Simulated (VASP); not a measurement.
Write the native input for VASP 6.6.1 that does the following.

| Property | Result |
| --- | --- |
| Task | single point |
| Functional | PBE |
| Potentials or basis | VASP PAW PBE potentials, release 64 (Be) |
| Cutoff | 600 eV |
| k mesh | 24 × 24 × 14 |
| Occupations | gaussian, width 0.15 eV |
| Spin | no spin polarisation |
| Dipole correction | no |
| Further INCAR settings | ALGO = Normal; EDIFF = 1e-06; NBANDS = 9 |

The structure of Be lies in POSCAR:

```
Be
1.0
    2.3569895345      0.0000000000      0.0000000000
   -1.1784947673      2.0412128133      0.0000000000
    0.0000000000      0.0000000000      3.4208550000
Be
2
Direct
    0.3333333333      0.6666666667      0.2500000000
    0.6666666667      0.3333333333      0.7500000000
```

This cell differs from its parent crystal: strain +0.025 along x and y, -0.050 along z.

The input as run:

INCAR

```
ALGO     = Normal         # electronic algorithm
EDIFF    = 1E-6           # SCF threshold, eV
ENCUT    = 600            # plane-wave cutoff, eV
GGA      = PE             # functional
GGA_COMPAT= F            
ISIF     = 2              # what is computed and relaxed
ISMEAR   = 0              # smearing method
LASPH    = T              # aspherical terms in the spheres
LCHARG   = F              # write CHGCAR
LREAL    = F              # projectors in reciprocal space
LWAVE    = F              # write WAVECAR
NBANDS   = 9              # bands
NELM     = 120            # most SCF steps
PREC     = Accurate       # precision mode
SIGMA    = 0.15           # smearing width, eV
```

KPOINTS

```
k-points
0
Gamma
  24 24 14
```

Potentials or basis: VASP PAW PBE potentials, release 64 (Be).

Run with:

```bash
$ cat potpaw_PBE.64/Be/POTCAR > POTCAR
$ mpirun -np 1 vasp_std > vasp.out
```

It gave:

| Property | Result |
| --- | --- |
| Pressure | -2.9 GPa |
| Band gap on the k mesh | zero (bands 2 and 3 overlap by 2.45 eV) |

Caveat: the cell differs from its parent crystal (strain +0.025 along x and y, -0.050 along z); the stress differs along the axes, from -10 to 12 GPa.

Wall time 41 s on 1 thread of Intel Xeon 8481C (shared host), peak memory 0.19 GiB.
